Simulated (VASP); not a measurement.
# SiO2 (Ama2) in VASP: notebook, part 2 of 2

VASP 6.6.1.

**3. Single point, LDA**

Contents of INCAR:

```
SYSTEM = SiO2
PREC = Accurate
ENCUT = 600
EDIFF = 1E-6
ISMEAR = 0
SIGMA = 0.02
LREAL = .False.
LASPH = .True.
NELM = 120
ALGO = Normal
ISIF = 2
LWAVE = .False.
LCHARG = .False.
GGA = CA
NBANDS = 44
GGA_COMPAT = .False.
```

Contents of KPOINTS:

```
regular mesh
0
Gamma
  4 6 6
  0 0 0
```

Contents of POSCAR:

```
SiO2
1.0
    7.5661359751      0.0000000000      0.0000000000
    0.0000000000      4.0577884166      1.9900393798
    0.0000000000     -4.0577884166      1.9900393798
Si O
4 8
Direct
    0.9331340595      0.6583546262      0.3507613058
    0.4331340595      0.3507613058      0.6583546262
    0.5668659405      0.6583546262      0.3507613058
    0.0668659405      0.3507613058      0.6583546262
    0.0000000000      0.7212480118      0.7212480118
    0.5863622376      0.0516797427      0.4298056013
    0.2500000000      0.1925528314      0.4377535831
    0.4136377624      0.4298056013      0.0516797427
    0.7500000000      0.4377535831      0.1925528314
    0.0863622376      0.4298056013      0.0516797427
    0.5000000000      0.7212480118      0.7212480118
    0.9136377624      0.0516797427      0.4298056013
```

Potentials or basis: VASP PAW LDA potentials, release 64 (Si, O).

On the command line:

```
cat potpaw_LDA.64/Si/POTCAR potpaw_LDA.64/O/POTCAR > POTCAR
mpirun -np 1 vasp_std > vasp.out
```

OUTCAR:

```text
SYSTEM = SiO2
   PREC = Accurate
   ENCUT = 600
   EDIFF = 1E-6
   ISMEAR = 0
   LREAL = .False.
   LASPH = .True.
   NELM = 120
   ISIF = 2
   GGA = CA

 ion  position               nearest neighbor table
   1  0.933  0.658  0.351-  10 1.59  12 1.59   9 1.60   5 1.60   4 2.69   4 2.72   4 2.72   3 2.77

   2  0.433  0.351  0.658-   6 1.59   8 1.59   7 1.60  11 1.60   3 2.69   3 2.72   3 2.72   4 2.77

   3  0.567  0.658  0.351-   8 1.59   6 1.59   9 1.60  11 1.60   2 2.69   2 2.72   2 2.72   1 2.77

   4  0.067  0.351  0.658-  12 1.59  10 1.59   7 1.60   5 1.60   1 2.69   1 2.72   1 2.72   2 2.77

   5  0.000  0.721  0.721-   1 1.60   4 1.60
   6  0.586  0.052  0.430-   2 1.59   3 1.59
   7  0.250  0.193  0.438-   2 1.60   4 1.60
   8  0.414  0.430  0.052-   3 1.59   2 1.59
   9  0.750  0.438  0.193-   1 1.60   3 1.60
  10  0.086  0.430  0.052-   1 1.59   4 1.59
  11  0.500  0.721  0.721-   2 1.60   3 1.60
  12  0.914  0.052  0.430-   4 1.59   1 1.59

  LATTYP: Found a base centered orthorhombic cell.
 ALAT       =     3.9800787596
 B/A-ratio  =     2.0390493062
 C/A-ratio  =     1.9010015711

  Lattice vectors:

 A1 = (   0.0000000000,   4.0577884166,   1.9900393798)
 A2 = (   0.0000000000,  -4.0577884166,   1.9900393798)
 A3 = (   7.5661359751,   0.0000000000,   0.0000000000)

Analysis of symmetry for initial positions (statically):
=====================================================================
 Subroutine PRICEL returns:
 Original cell was already a primitive cell.

 Routine SETGRP: Setting up the symmetry group for a
 base centered orthorhombic supercell.

 Subroutine GETGRP returns: Found  4 space group operations
 (whereof  2 operations were pure point group operations)
 out of a pool of  8 trial point group operations.

[... 162 lines left out ...]
   LHFCALC =     F    Hartree Fock is set to
   AEXX    =    0.0000 exact exchange contribution
   IVDW    =     0    specifies the selected vdW correction
   LEPSILON=     F    determine dielectric tensor
   LRPA    =     F    only Hartree local field effects (RPA)
 non-spin polarized calculation
 Gauss-broadening in eV      SIGMA  =   0.02
  energy-cutoff  :      600.00
  volume of cell :      122.20
 maximum number of plane-waves:      4118
   NGX = 31   NGY = 19   NGZ = 19

 number of electron      63.9999999 magnetization

 Free energy of the ion-electron system (eV)
  ---------------------------------------------------
  ext. energy  EPLUGINS =         0.00000000
  ---------------------------------------------------
  free energy    TOTEN  =      -101.23749813 eV

  energy without entropy =     -101.23749813  energy(sigma->0) =     -101.23749813

 E-fermi :   2.9362     XC(G=0): -10.9472

 val. band max:        2.8320412804   @ k =   0.0000   0.3333   0.3333
 cond. band min:       8.9624961467   @ k =   0.0000   0.0000   0.0000
 fundamental gap:      6.1304548663
 Fermi energy:         2.9361617852

 k-point     1 :       0.0000    0.0000    0.0000
  band No.  band energies     occupation
      1     -17.2385      2.00000
      2     -16.5629      2.00000
      3     -15.3562      2.00000
      4     -14.5215      2.00000
      5     -14.3648      2.00000
      6     -14.3167      2.00000
[... 1117 lines left out ...]
     43      15.5624      0.00000
     44      15.5801      0.00000

 [... further k-points ...]

------------------------ aborting loop because EDIFF is reached ----------------------------------------

  FORCE on cell =-STRESS in cart. coord.  units (eV):
  Direction    XX          YY          ZZ          XY          YZ          ZX
  --------------------------------------------------------------------------------------
  -------------------------------------------------------------------------------------
  Total       15.9300642     15.9531921     15.7668720      0.0000000      0.0000000      0.0000000
  in kB      208.8684785    209.1717217    206.7287694      0.0000000      0.0000000      0.0000000
  external PRESSURE =     208.2563232 kB  Pullay stress =       0.0000000 kB

 VOLUME and BASIS-vectors are now :
 -----------------------------------------------------------------------------
  energy-cutoff  :      600.00
  volume of cell :      122.20
      direct lattice vectors                 reciprocal lattice vectors
     7.566135975  0.000000000  0.000000000     0.132167860  0.000000000  0.000000000
     0.000000000  4.057788417  1.990039380     0.000000000  0.123219830  0.251251309
     0.000000000 -4.057788417  1.990039380     0.000000000 -0.123219830  0.251251309

 POSITION                                       TOTAL-FORCE (eV/Angst)
 -----------------------------------------------------------------------------------
      7.06022      1.24815      2.00818        -0.018216     -0.015888     -0.005915
      3.27715     -1.24815      2.00818        -0.018216      0.015888     -0.005915
      4.28898      1.24815      2.00818         0.018216     -0.015888     -0.005915
      0.50592     -1.24815      2.00818         0.018216      0.015888     -0.005915
      0.00000      0.00000      2.87062         0.000000     -0.000000      0.086070
      4.43650     -1.53435      0.95817         0.059817      0.042982     -0.006034
      1.89153     -0.99497      1.25433         0.000000      0.023094     -0.062172
      3.12964      1.53435      0.95817        -0.059817     -0.042982     -0.006034
      5.67460      0.99497      1.25433         0.000000     -0.023094     -0.062172
      0.65343      1.53435      0.95817         0.059817     -0.042982     -0.006034
      3.78307      0.00000      2.87062         0.000000     -0.000000      0.086070
      6.91271     -1.53435      0.95817        -0.059817      0.042982     -0.006034
 -----------------------------------------------------------------------------------
    total drift:                               -0.000000      0.000001      0.000010

  FREE ENERGIE OF THE ION-ELECTRON SYSTEM (eV)
  ---------------------------------------------------
  free  energy   TOTEN  =      -101.2374981286 eV

  energy  without entropy=     -101.2374981286  energy(sigma->0) =     -101.23749813
```

stdout:

```text
POSCAR found type information on POSCAR SiO
 POSCAR found :  2 types and      12 ions
 scaLAPACK will be used
 LDA part: xc-table for (Slater(with rela. corr.)+CA(PZ))
 , standard interpolation
 POSCAR, INCAR and KPOINTS ok, starting setup
 FFT: planning ... GRIDC
 FFT: planning ... GRID_SOFT
 FFT: planning ... GRID
 WAVECAR not read
 entering main loop
```

Run time: 3.6 min. Hardware: 1 thread of Oxide Virtual Turin-like, shared host; peak memory 0.29 GiB.

Results:

```
Free energy            : -101.2375 eV
Pressure               : 20.8 GPa
Largest force          : 0.086 eV/Å
Band gap on the k mesh : 6.13 eV (least direct gap 6.32 eV)
```

Forces on the atoms (eV/Å):
```
Si  -0.018 -0.016 -0.006
Si  -0.018  0.016 -0.006
Si   0.018 -0.016 -0.006
Si   0.018  0.016 -0.006
O    0.000  0.000  0.086
O    0.060  0.043 -0.006
O    0.000  0.023 -0.062
O   -0.060 -0.043 -0.006
O    0.000 -0.023 -0.062
O    0.060 -0.043 -0.006
O    0.000  0.000  0.086
O   -0.060  0.043 -0.006
```

Stress tensor (GPa, compression positive):
```
20.89  0.00  0.00
 0.00 20.92  0.00
 0.00  0.00 20.67
```

Levels at points of the mesh, in eV from the valence-band top:
| k point | band 30 | band 31 | band 32 | band 33 | band 34 | band 35 |
| --- | --- | --- | --- | --- | --- | --- |
| (0.00, 0.00, 0.00) | -0.63 | -0.24 | -0.19 | 6.13 | 7.93 | 8.70 |
| (0.50, 0.00, 0.00) | -0.69 | -0.29 | -0.29 | 7.28 | 7.28 | 8.22 |
| (0.00, 0.50, 0.00) | -0.36 | -0.33 | -0.07 | 8.53 | 9.06 | 9.93 |
| (0.50, 0.50, 0.00) | -0.47 | -0.29 | -0.17 | 9.07 | 9.11 | 9.62 |
| (0.00, 0.50, 0.50) | -0.66 | -0.63 | -0.14 | 7.31 | 8.04 | 8.75 |
| (0.50, 0.50, 0.50) | -0.53 | -0.42 | -0.42 | 7.84 | 7.84 | 8.55 |

Caveat: the cell stands under pressure. A k mesh can miss the band edges.
